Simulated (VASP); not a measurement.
# CrTeS in VASP: a series of runs

CrTeS is run at these levels: r2SCAN; tasks: single point.

Everything below comes from runs of VASP 6.6.1. Logs are shortened: lines on timing, memory, paths and dates and some standing lists are left out, and cuts for length are marked.

## (1) The cell of the first run

The cell holds a slab with vacuum, 3 atoms: a = 3.322 Å, b = 3.322 Å, c = 30.082 Å, α = 90.00°, β = 90.00°, γ = 120.00°.

## (2) Single point, r2SCAN

Input file POSCAR:

```
CrTeS
1.0
    3.3224311609      0.0000000000      0.0000000000
   -1.6612155804      2.8773097877      0.0000000000
    0.0000000000      0.0000000000     30.0820667296
Cr S Te
1 1 1
Direct
    0.0000000000      0.0000000000      0.3062763531
    0.3333333333      0.6666666667      0.3468051693
    0.6666666667      0.3333333333      0.2444631923
```

Input file INCAR.step1:

```
SYSTEM = CrTeS
  PREC = Accurate
  ENCUT = 440
  ISMEAR = -1
  SIGMA = 0.02
  LREAL = .FALSE.
  LASPH = .TRUE.
  NELM = 120
  LDIPOL = .TRUE.
  IDIPOL = 3
  DIPOL = 0.5 0.5 0.299
  NBANDS = 19
  GGA = PE
  ALGO = Normal
  EDIFF = 1E-5
  LWAVE = .TRUE.
  LCHARG = .FALSE.
  GGA_COMPAT = .FALSE.
  NELMDL = -8
```

Input file INCAR.step2:

```
SYSTEM = CrTeS
  PREC = Accurate
  ENCUT = 440
  EDIFF = 1E-6
  ISMEAR = -1
  SIGMA = 0.02
  LREAL = .FALSE.
  LASPH = .TRUE.
  NELM = 120
  ALGO = Normal
  ISIF = 2
  LWAVE = .FALSE.
  LCHARG = .TRUE.
  LDIPOL = .TRUE.
  IDIPOL = 3
  DIPOL = 0.5 0.5 0.299
  METAGGA = R2SCAN
  LMIXTAU = .TRUE.
  LELF = .TRUE.
  LVHAR = .TRUE.
  LVACPOTAV = .TRUE.
  NBANDS = 19
  ISTART = 1
  GGA_COMPAT = .FALSE.
```

Input file KPOINTS:

```
regular mesh
0
G
  4 4 1
  0 0 0
```

Potentials or basis: VASP PAW PBE potentials, release 64 (Cr_pv, S, Te).

Started as:

```bash
> cat potpaw_PBE.64/Cr_pv/POTCAR potpaw_PBE.64/S/POTCAR potpaw_PBE.64/Te/POTCAR > POTCAR
> cp INCAR.step1 INCAR
> mpirun -np 1 vasp_std > vasp.out
> cp INCAR.step2 INCAR
> mpirun -np 1 vasp_std > vasp.out
```

OUTCAR:

```text
SYSTEM = CrTeS
   PREC = Accurate
   ENCUT = 440
   EDIFF = 1E-6
   ISMEAR = -1
   LREAL = .FALSE.
   LASPH = .TRUE.
   NELM = 120
   ISIF = 2
   METAGGA = R2SCAN
   ISTART = 1

 ion  position               nearest neighbor table
   1  0.000  0.000  0.306-   2 2.27   2 2.27   2 2.27   3 2.67   3 2.67   3 2.67
   2  0.333  0.667  0.347-   1 2.27   1 2.27   1 2.27
   3  0.667  0.333  0.244-   1 2.67   1 2.67   1 2.67

  LATTYP: Found a hexagonal cell.
 ALAT       =     3.3224311609
 C/A-ratio  =     9.0542332626

  Lattice vectors:

 A1 = (   3.3224311609,   0.0000000000,   0.0000000000)
 A2 = (  -1.6612155804,   2.8773097877,   0.0000000000)
 A3 = (   0.0000000000,   0.0000000000,  30.0820667296)

Analysis of symmetry for initial positions (statically):
=====================================================================
 Subroutine PRICEL returns:
 Original cell was already a primitive cell.

 Routine SETGRP: Setting up the symmetry group for a
 hexagonal supercell.

 Subroutine GETGRP returns: Found  6 space group operations
 (whereof  6 operations were pure point group operations)
 out of a pool of 24 trial point group operations.

The static configuration has the point symmetry C_3v.

Analysis of symmetry for dynamics (positions and initial velocities):
=====================================================================
 Subroutine PRICEL returns:
 Original cell was already a primitive cell.

 Routine SETGRP: Setting up the symmetry group for a
 hexagonal supercell.

 Subroutine GETGRP returns: Found  6 space group operations
 (whereof  6 operations were pure point group operations)
 out of a pool of 24 trial point group operations.

The dynamic configuration has the point symmetry C_3v.

 Subroutine INISYM returns: Found  6 space group operations
 (whereof  6 operations are pure point group operations),
 and found     1 'primitive' translations

----------------------------------------------------------------------------------------

                                     Primitive cell

  volume of cell :     287.5744

  direct lattice vectors                    reciprocal lattice vectors
     3.322431161  0.000000000  0.000000000     0.300984415  0.173773433  0.000000000
    -1.661215580  2.877309788  0.000000000     0.000000000  0.347546866  0.000000000
     0.000000000  0.000000000 30.082066730     0.000000000  0.000000000  0.033242397

  length of vectors
     3.322431161  3.322431161 30.082066730     0.347546866  0.347546866  0.033242397

  position of ions in fractional coordinates (direct lattice)
     0.000000000  0.000000000  0.306276353
     0.333333333  0.666666667  0.346805169
     0.666666667  0.333333333  0.244463192

  ion indices of the primitive-cell ions
   primitive index   ion index
                 1           1
                 2           2
                 3           3

----------------------------------------------------------------------------------------

 KPOINTS: regular mesh

Automatic generation of k-mesh.
 Grid dimensions read from file:
 generate k-points for:    4    4    1

 Generating k-lattice:

  Cartesian coordinates                     Fractional coordinates (reciprocal lattice)
     0.075246104  0.043443358  0.000000000     0.250000000  0.000000000  0.000000000
     0.000000000  0.086886717  0.000000000     0.000000000  0.250000000  0.000000000
     0.000000000  0.000000000  0.033242397     0.000000000  0.000000000  1.000000000

  Length of vectors
     0.086886717  0.086886717  0.033242397

  Shift w.r.t. Gamma in fractional coordinates (k-lattice)
     0.000000000  0.000000000  0.000000000

 Subroutine IBZKPT returns following result:
 ===========================================

 Found      4 irreducible k-points:

 Following reciprocal coordinates:
            Coordinates               Weight
  0.000000  0.000000  0.000000      1.000000
  0.250000  0.000000  0.000000      6.000000
  0.500000  0.000000  0.000000      3.000000
  0.250000  0.250000  0.000000      6.000000
   k-points           NKPTS =      4   k-points in BZ     NKDIM =      4   number of bands    NBANDS=     19
   number of dos      NEDOS =    301   number of ions     NIONS =      3
   total plane-waves  NPLWV = 120960
   dimension x,y,z NGX =    24 NGY =   24 NGZ =  210
   dimension x,y,z NGXF=    48 NGYF=   48 NGZF=  420
   ions per type =               1   1   1
   NGX,Y,Z   is equivalent  to a cutoff of  12.01, 12.01, 11.61 a.u.
   NGXF,Y,Z  is equivalent  to a cutoff of  24.02, 24.02, 23.21 a.u.
 SYSTEM =  CrTeS
   PREC   = accura    normal or accurate (medium, high low for compatibility)
   ISTART =      1    job   : 0-new  1-cont  2-samecut
   ICHARG =      0    charge: 1-file 2-atom 10-const
   ISPIN  =      1    spin polarized calculation?
   LNONCOLLINEAR =      F non collinear calculations
   LSORBIT =      F    spin-orbit coupling
   LASPH  =      T    aspherical Exc in radial PAW
[... 9 lines left out ...]
   ISYM   =      2    0-nonsym 1-usesym 2-fastsym
   POTIM  = 0.5000    time-step for ionic-motion
   TEBEG  =    0.0;   TEEND  =   0.0 temperature during run
   PSTRESS=    0.0 pullay stress
   NELECT =      24.0000    total number of electrons
   NUPDOWN=      -1.0000    fix difference up-down
   EMIN   =  10.00;   EMAX   =-10.00  energy-range for DOS
   EFERMI =   0.00;   METHOD = LEGACY
   ISMEAR =    -1;   SIGMA  =   0.02  broadening in eV -4-tet -1-fermi 0-gaus
   EFERMI_NEDOS =   21; number of points for ismear=-14 and -15
   IALGO  =     38    algorithm
   IMIX   =      4    mixing-type and parameters
     AMIX     =   0.40;   BMIX     =  1.00
     AMIX_MAG =   1.60;   BMIX_MAG =  1.00
  volume/ion in A,a.u.               =      95.86       646.88
  Fermi-wavevector in a.u.,A,eV,Ry     =   0.715421  1.351950  6.963836  0.511828
  Thomas-Fermi vector in A             =   1.803577
   LORBIT       =      0    0 simple, 1 ext, 2 COOP (PROOUT), +10 PAW based schemes
   METAGGA = R2SCAN    functional components
   LHFCALC =     F    Hartree Fock is set to
   AEXX    =    0.0000 exact exchange contribution
   IVDW    =     0    specifies the selected vdW correction
   LEPSILON=     F    determine dielectric tensor
   LRPA    =     F    only Hartree local field effects (RPA)
 non-spin polarized calculation
  energy-cutoff  :      440.00
  volume of cell :      287.57
 maximum number of plane-waves:      6044
 NGX is ok and might be reduce to    24
   NGX = 11   NGY = 11   NGZ =103

 number of electron      23.9999992 magnetization

 dipolmoment           0.000000      0.000000      0.054681 electrons x Angstroem

 Free energy of the ion-electron system (eV)
  ---------------------------------------------------
  ext. energy  EPLUGINS =         0.00000000
  ---------------------------------------------------
  free energy    TOTEN  =       -48.98282950 eV

  energy without entropy =      -48.97576688  energy(sigma->0) =      -48.97929819

 E-fermi :  -2.1871     XC(G=0):  -2.5692

 val. band max:       -2.6873798557   @ k =   0.2500   0.2500   0.0000
 cond. band min:      -2.1542239869   @ k =   0.2500   0.2500   0.0000
 fundamental gap:      0.5331558687
 Fermi energy:        -2.1871309709

 k-point     1 :       0.0000    0.0000    0.0000
  band No.  band energies     occupation
      1     -47.4443      2.00000
      2     -47.3587      2.00000
      3     -47.3587      2.00000
      4     -17.2817      2.00000
      5     -16.0321      2.00000
      6      -8.1725      2.00000
[... 11 lines left out ...]
     18       1.7129      0.00000
     19       2.3757      0.00000

 k-point     2 :       0.2500    0.0000    0.0000
  band No.  band energies     occupation
      1     -47.4394      2.00000
      2     -47.3864      2.00000
      3     -47.3654      2.00000
      4     -16.5013      2.00000
      5     -15.2747      2.00000
      6      -7.3873      2.00000
[... 11 lines left out ...]
     18       2.8419      0.00000
     19       3.5089      0.00000

 k-point     3 :       0.5000    0.0000    0.0000
  band No.  band energies     occupation
      1     -47.4344      2.00000
      2     -47.4139      2.00000
      3     -47.3720      2.00000
      4     -15.6451      2.00000
      5     -13.7512      2.00000
      6      -9.1687      2.00000
[... 11 lines left out ...]
     18       2.4915      0.00000
     19       3.6147      0.00000

 k-point     4 :       0.2500    0.2500    0.0000
  band No.  band energies     occupation
      1     -47.4344      2.00000
      2     -47.4036      2.00000
      3     -47.3823      2.00000
      4     -15.6739      2.00000
      5     -13.8663      2.00000
      6      -7.7796      2.00000
[... 11 lines left out ...]
     18       3.3874      0.00000
     19       4.5353      0.00000

------------------------ aborting loop because EDIFF is reached ----------------------------------------

 vacuum level on the upper side and lower side of the slab       (xc-potential included)         0.336        -0.374

  FORCE on cell =-STRESS in cart. coord.  units (eV):
  Direction    XX          YY          ZZ          XY          YZ          ZX
  --------------------------------------------------------------------------------------
  -------------------------------------------------------------------------------------
  Total       -0.1657936     -0.1657936      0.0802250     -0.0000000      0.0000000      0.0000000
  in kB       -0.9236941     -0.9236941      0.4469617     -0.0000000      0.0000000      0.0000000
  external PRESSURE =      -0.4668089 kB  Pullay stress =       0.0000000 kB

 VOLUME and BASIS-vectors are now :
 -----------------------------------------------------------------------------
  energy-cutoff  :      440.00
  volume of cell :      287.57
      direct lattice vectors                 reciprocal lattice vectors
     3.322431161  0.000000000  0.000000000     0.300984415  0.173773433  0.000000000
    -1.661215580  2.877309788  0.000000000     0.000000000  0.347546866  0.000000000
     0.000000000  0.000000000 30.082066730     0.000000000  0.000000000  0.033242397

 POSITION                                       TOTAL-FORCE (eV/Angst)
 -----------------------------------------------------------------------------------
      0.00000      0.00000      9.21343        -0.000000     -0.000000      0.453383
     -0.00000      1.91821     10.43262         0.000000      0.000000     -0.223987
      1.66122      0.95910      7.35396         0.000000      0.000000     -0.229396
 -----------------------------------------------------------------------------------
    total drift:                               -0.000001      0.000000     -0.007810

  FREE ENERGIE OF THE ION-ELECTRON SYSTEM (eV)
  ---------------------------------------------------
  free  energy   TOTEN  =       -48.9828295040 eV

  energy  without entropy=      -48.9757668791  energy(sigma->0) =      -48.97929819

 vacuum level on the upper side and lower side of the slab         3.105         2.070
```

Wall time 4.3 min (1 thread of Intel Xeon 8259CL, shared host); peak memory 0.39 GiB.

Results:

```
Free energy                     : -48.9828 eV
Largest force                   : 0.453 eV/Å
Band gap on the k mesh          : zero (bands 12 and 13 overlap by 0.11 eV)
Work function of the upper face : 5.29 eV
Work function of the lower face : 4.26 eV
```

Forces in eV/Å, atoms in the order of the input:
```
Cr   0.000  0.000  0.453
S    0.000  0.000 -0.224
Te   0.000  0.000 -0.229
```

Caveat: the k points lie up to 0.55 Å⁻¹ apart; the PAW data sets were made with another functional, which shifts forces and pressure a little; spin-orbit coupling is left out, which moves the levels of the heavy elements; the run has no spin polarisation. Spin polarisation is off, so any magnetic state and its effect on volume and gap are missing.

## (3) Single point, r2SCAN

POSCAR is that of step 2.

Input file INCAR.step1:

```
PREC = Accurate
ENCUT = 440
ISMEAR = -1
SIGMA = 0.02
LREAL = F
LASPH = T
NELM = 120
LDIPOL = T
IDIPOL = 3
DIPOL = 0.5 0.5 0.299
NBANDS = 19
GGA = PE
ALGO = Normal
EDIFF = 1E-5
LWAVE = T
LCHARG = F
GGA_COMPAT = F
NELMDL = -8
```

Input file INCAR.step2:

```
PREC = Accurate
ENCUT = 440
EDIFF = 1E-6
ISMEAR = -1
SIGMA = 0.02
LREAL = F
LASPH = T
NELM = 120
ALGO = Normal
ISIF = 2
LWAVE = F
LCHARG = F
LDIPOL = T
IDIPOL = 3
DIPOL = 0.5 0.5 0.299
METAGGA = R2SCAN
LMIXTAU = T
NBANDS = 19
ISTART = 1
GGA_COMPAT = F
```

Input file KPOINTS:

```
Automatic mesh
0
Gamma
  6 6 1
```

Potentials or basis: VASP PAW PBE potentials, release 64 (Cr_pv, S, Te).

Started as:

```bash
> cat potpaw_PBE.64/Cr_pv/POTCAR potpaw_PBE.64/S/POTCAR potpaw_PBE.64/Te/POTCAR > POTCAR
> cp INCAR.step1 INCAR
> mpirun -np 1 vasp_std > vasp.out
> cp INCAR.step2 INCAR
> mpirun -np 1 vasp_std > vasp.out
```

Wall time 5.8 min (1 thread of Intel Xeon 8259CL, shared host); peak memory 0.4 GiB.

Results (log left out):

| Quantity | Value |
| --- | --- |
| Free energy | -48.9521 eV |
| Largest force | 0.128 eV/Å |
| Band gap on the k mesh | zero (bands 12 and 13 overlap by 0.25 eV) |

Forces on the atoms (eV/Å):
```
Cr   0.000  0.000 -0.128
S    0.000  0.000  0.094
Te   0.000  0.000  0.034
```

Levels at points of the mesh, in eV from the Fermi level:
| k point | band 8 | band 9 | band 10 | band 11 | band 12 | band 13 | band 14 | band 15 | band 16 | band 17 |
| --- | --- | --- | --- | --- | --- | --- | --- | --- | --- | --- |
| (0.00, 0.00, 0.00) | -3.38 | -3.07 | -0.82 | -0.82 | 0.24 | 1.45 | 1.45 | 2.98 | 3.65 | 3.65 |
| (0.50, 0.00, 0.00) | -3.59 | -3.45 | -2.97 | -1.09 | -0.82 | 0.15 | 0.40 | 2.16 | 2.63 | 2.99 |

Caveat: the k points lie up to 0.36 Å⁻¹ apart; the PAW data sets were made with another functional, which shifts forces and pressure a little; spin-orbit coupling is left out, which moves the levels of the heavy elements; the run has no spin polarisation. Spin polarisation is off, so any magnetic state and its effect on volume and gap are missing.

## (4) Single point, r2SCAN

POSCAR is that of step 3.

Input file INCAR.step1:

```
SYSTEM = CrTeS
  ALGO = Normal
  DIPOL = 0.5 0.5 0.299
  EDIFF = 1E-5
  ENCUT = 440
  GGA = PE
  GGA_COMPAT = .FALSE.
  IDIPOL = 3
  ISMEAR = -1
  LASPH = .TRUE.
  LCHARG = .FALSE.
  LDIPOL = .TRUE.
  LREAL = .FALSE.
  LWAVE = .TRUE.
  NBANDS = 19
  NELM = 120
  NELMDL = -8
  PREC = Accurate
  SIGMA = 0.02
```

Input file INCAR.step2:

```
SYSTEM = CrTeS
  ALGO = Normal
  DIPOL = 0.5 0.5 0.299
  EDIFF = 1E-6
  ENCUT = 440
  GGA_COMPAT = .FALSE.
  IDIPOL = 3
  ISIF = 2
  ISMEAR = -1
  ISTART = 1
  LASPH = .TRUE.
  LCHARG = .FALSE.
  LDIPOL = .TRUE.
  LMIXTAU = .TRUE.
  LREAL = .FALSE.
  LWAVE = .FALSE.
  METAGGA = R2SCAN
  NBANDS = 19
  NELM = 120
  PREC = Accurate
  SIGMA = 0.02
```

Input file KPOINTS:

```
k-points
0
G
  6 6 1
  0 0 0
```

Started as:

```bash
> cat potpaw_PBE.64/Cr_pv/POTCAR potpaw_PBE.64/S/POTCAR potpaw_PBE.64/Te/POTCAR > POTCAR
> cp INCAR.step1 INCAR
> mpirun -np 1 vasp_std > vasp.out
> cp INCAR.step2 INCAR
> mpirun -np 1 vasp_std > vasp.out
```

Wall time 4.9 min (1 thread of Intel Xeon 8259CL, shared host); peak memory 0.4 GiB.

The run converged. Its results:

| Property | Result |
| --- | --- |
| Free energy | -48.9521 eV |
| Largest force | 0.128 eV/Å |
| Band gap on the k mesh | zero (bands 12 and 13 overlap by 0.25 eV) |

Forces in eV/Å, atoms in the order of the input:
```
Cr   0.000  0.000 -0.128
S    0.000  0.000  0.094
Te   0.000  0.000  0.034
```

Levels at points of the mesh, in eV from the Fermi level:
| k point | band 8 | band 9 | band 10 | band 11 | band 12 | band 13 | band 14 | band 15 | band 16 | band 17 |
| --- | --- | --- | --- | --- | --- | --- | --- | --- | --- | --- |
| (0.00, 0.00, 0.00) | -3.38 | -3.07 | -0.82 | -0.82 | 0.24 | 1.45 | 1.45 | 2.98 | 3.65 | 3.65 |
| (0.50, 0.00, 0.00) | -3.59 | -3.45 | -2.97 | -1.09 | -0.82 | 0.15 | 0.40 | 2.16 | 2.63 | 2.99 |

Caveat: the k points lie up to 0.36 Å⁻¹ apart; the PAW data sets were made with another functional, which shifts forces and pressure a little; spin-orbit coupling is left out, which moves the levels of the heavy elements; the run has no spin polarisation. Spin polarisation is off, so any magnetic state and its effect on volume and gap are missing.

## (5) Single point, r2SCAN

POSCAR is that of step 4.

Input file INCAR.step1:

```
SYSTEM = CrTeS
PREC     = Accurate       ! precision mode
ENCUT    = 440            ! plane-wave cutoff, eV
ISMEAR   = -1             ! smearing method
SIGMA    = 0.2            ! smearing width, eV
LREAL    = .False.        ! projectors in reciprocal space
LASPH    = .True.         ! aspherical terms in the spheres
NELM     = 120            ! most SCF steps
LDIPOL   = .True.       
IDIPOL   = 3            
DIPOL    = 0.5 0.5 0.299
NBANDS   = 19             ! bands
GGA      = PE             ! functional
ALGO     = Normal         ! electronic algorithm
EDIFF    = 1E-5           ! SCF threshold, eV
LWAVE    = .True.         ! write WAVECAR
LCHARG   = .False.        ! write CHGCAR
GGA_COMPAT= .False.      
NELMDL   = -8
```

Input file INCAR.step2:

```
SYSTEM = CrTeS
PREC     = Accurate       ! precision mode
ENCUT    = 440            ! plane-wave cutoff, eV
EDIFF    = 1E-6           ! SCF threshold, eV
ISMEAR   = -1             ! smearing method
SIGMA    = 0.2            ! smearing width, eV
LREAL    = .False.        ! projectors in reciprocal space
LASPH    = .True.         ! aspherical terms in the spheres
NELM     = 120            ! most SCF steps
ALGO     = Normal         ! electronic algorithm
ISIF     = 2              ! what is computed and relaxed
LWAVE    = .False.        ! write WAVECAR
LCHARG   = .False.        ! write CHGCAR
LDIPOL   = .True.       
IDIPOL   = 3            
DIPOL    = 0.5 0.5 0.299
METAGGA  = R2SCAN         ! meta-GGA
LMIXTAU  = .True.       
NBANDS   = 19             ! bands
ISTART   = 1            
GGA_COMPAT= .False.
```

Input file KPOINTS:

```
regular mesh
0
Gamma
  6 6 1
  0 0 0
```

Started as:

```bash
> cat potpaw_PBE.64/Cr_pv/POTCAR potpaw_PBE.64/S/POTCAR potpaw_PBE.64/Te/POTCAR > POTCAR
> cp INCAR.step1 INCAR
> mpirun -np 1 vasp_std > vasp.out
> cp INCAR.step2 INCAR
> mpirun -np 1 vasp_std > vasp.out
```

Wall time 6.1 min (1 thread of Intel Xeon 8259CL, shared host); peak memory 0.4 GiB.

It converged, with:

- Free energy: -49.1359 eV
- Largest force: 0.138 eV/Å
- Band gap on the k mesh: zero (bands 12 and 13 overlap by 0.23 eV)

Forces in eV/Å, atoms in the order of the input:
```
Cr   0.000  0.000  0.138
S    0.000  0.000 -0.047
Te   0.000  0.000 -0.091
```

Levels at points of the mesh, in eV from the Fermi level:
| k point | band 10 | band 11 | band 12 | band 13 | band 14 | band 15 |
| --- | --- | --- | --- | --- | --- | --- |
| (0.00, 0.00, 0.00) | -0.69 | -0.69 | 0.33 | 1.54 | 1.54 | 3.13 |
| (0.50, 0.00, 0.00) | -2.84 | -0.97 | -0.72 | 0.29 | 0.53 | 2.29 |

Caveat: the k points lie up to 0.36 Å⁻¹ apart; the PAW data sets were made with another functional, which shifts forces and pressure a little; spin-orbit coupling is left out, which moves the levels of the heavy elements; the run has no spin polarisation. Spin polarisation is off, so any magnetic state and its effect on volume and gap are missing.

## (6) The runs side by side

| k mesh | smearing | gap on the mesh (eV) | largest force (eV/Å) |
| --- | --- | --- | --- |
| 4 × 4 × 1 | fermi-dirac 0.02 eV | none | 0.45 |
| 6 × 6 × 1 | fermi-dirac 0.02 eV | none | 0.13 |
| 6 × 6 × 1 | fermi-dirac 0.2 eV | none | 0.14 |

Alike in all rows: task single point; level r2SCAN; potentials or basis VASP PAW PBE potentials, release 64 (Cr_pv, S, Te); no spin polarisation; cell as given; cutoff (eV) 440.

Caveats: all runs use coarse meshes; the PAW data sets were made with another functional, which shifts forces and pressure a little; spin-orbit coupling is left out, which moves the levels of the heavy elements; the run has no spin polarisation.

Total energies depend on the potentials used, so only differences within one code and one set of settings carry meaning.

The gap in the log of VASP goes by the Fermi energy; the results here count the filled bands.